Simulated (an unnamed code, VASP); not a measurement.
## One calculation of SnS, two programs

Contents of POSCAR:

```
SnS
1.0
   11.2184901745      0.0000000000      0.0000000000
    0.0000000000      3.9617506867      0.0000000000
    0.0000000000      0.0000000000      4.4334766993
Sn S
4 4
Direct
    0.1191823307      0.2500000000      0.1258110872
    0.3808176693      0.7500000000      0.6258110872
    0.6191823307      0.2500000000      0.3741889128
    0.8808176693      0.7500000000      0.8741889128
    0.8494992912      0.2500000000      0.4871020010
    0.6505007088      0.7500000000      0.9871020010
    0.3494992912      0.2500000000      0.0128979990
    0.1505007088      0.7500000000      0.5128979990
```

Contents of INCAR.step1:

```
PREC = Accurate
ENCUT = 550
ISMEAR = 0
SIGMA = 0.01
LREAL = False
LASPH = True
NELM = 120
NBANDS = 50
GGA = PE
ALGO = Normal
EDIFF = 1E-5
LWAVE = True
LCHARG = False
GGA_COMPAT = False
```

File INCAR.step2:

```
PREC = Accurate
ENCUT = 550
EDIFF = 1E-6
ISMEAR = 0
SIGMA = 0.01
LREAL = False
LASPH = True
NELM = 120
ALGO = Normal
ISIF = 2
LWAVE = False
LCHARG = False
METAGGA = R2SCAN
LMIXTAU = True
NBANDS = 50
ISTART = 1
GGA_COMPAT = False
```

Contents of KPOINTS:

```
regular mesh
0
Gamma
  2 6 6
```

Input for the unnamed code:

```yaml
crystal:
  lattice:
    - [11.2184901745, 0.0, 0.0]
    - [0.0, 3.9617506867, 0.0]
    - [0.0, 0.0, 4.4334766993]
  atoms:
    - { symbol: Sn, position: [0.1191823307, 0.25, 0.1258110872] }
    - { symbol: Sn, position: [0.3808176693, 0.75, 0.6258110872] }
    - { symbol: Sn, position: [0.6191823307, 0.25, 0.3741889128] }
    - { symbol: Sn, position: [0.8808176693, 0.75, 0.8741889128] }
    - { symbol: S, position: [0.8494992912, 0.25, 0.487102001] }
    - { symbol: S, position: [0.6505007088, 0.75, 0.987102001] }
    - { symbol: S, position: [0.3494992912, 0.25, 0.012897999] }
    - { symbol: S, position: [0.1505007088, 0.75, 0.512897999] }
kpoints:
  mp_grid: { grid: [2, 6, 6] }
  band_path:
    path:
      - [0.0, 0.0, 0.0]
      - [0.5, 0.0, 0.0]
      - [0.5, 0.5, 0.0]
      - [0.0, 0.5, 0.0]
      - [0.0, 0.0, 0.5]
      - [0.5, 0.0, 0.5]
      - [0.5, 0.5, 0.5]
      - [0.0, 0.5, 0.5]
      - [0.0, 0.0, 0.453125]
      - [0.0, 0.324219, 0.0]
      - [0.0, 0.3, 0.0]
    npoints: 1
hamiltonian:
  xc: r2scan
scf:
  occupations: { method: fixed }
  n_extra_bands: 6
output:
  forces: true
  stress: true
  eigenvalues: true
```

Alike in both runs: task single point; functional r2SCAN; k mesh 2 × 6 × 6; no spin polarisation.

```csv
,VASP,unnamed code
version,VASP 6.6.1,unnamed code
potentials or method,"VASP PAW PBE potentials, release 64 (Sn_d, S)","plane waves, PAW"
plane-wave cutoff (eV),550,500
occupations,"gaussian, width 0.01 eV",fixed
valence electrons in the cell,80,80
```

|  | VASP | unnamed code | unnamed code less VASP |
| --- | --- | --- | --- |
| gap on the k mesh at the Fermi level (eV) | 1.09 | 1.09 | -0.001 |
| pressure (GPa) | 0.9 | 0.9 | +0.01 |
| rms of the force components (eV/Å) | 0.007 | 0.013 | +0.0066 |

VASP's potentials were made for PBE, not for r2SCAN. Atom by atom the forces differ by 0.007 eV/Å (rms over components).

Cost of the runs:

- unnamed code: 27 s of wall time on 2 threads of an AMD EPYC 7R43 (Zen 3), started by `dft run input.yaml --threads 2 --pin off --max-ram 3686MiB --backend cpu --events-out ev --progress --plain --runs-dir out`.

Each run was timed once on a host shared with other jobs, which can slow it. A time includes anything else that the run computed. The unnamed code was a development build.
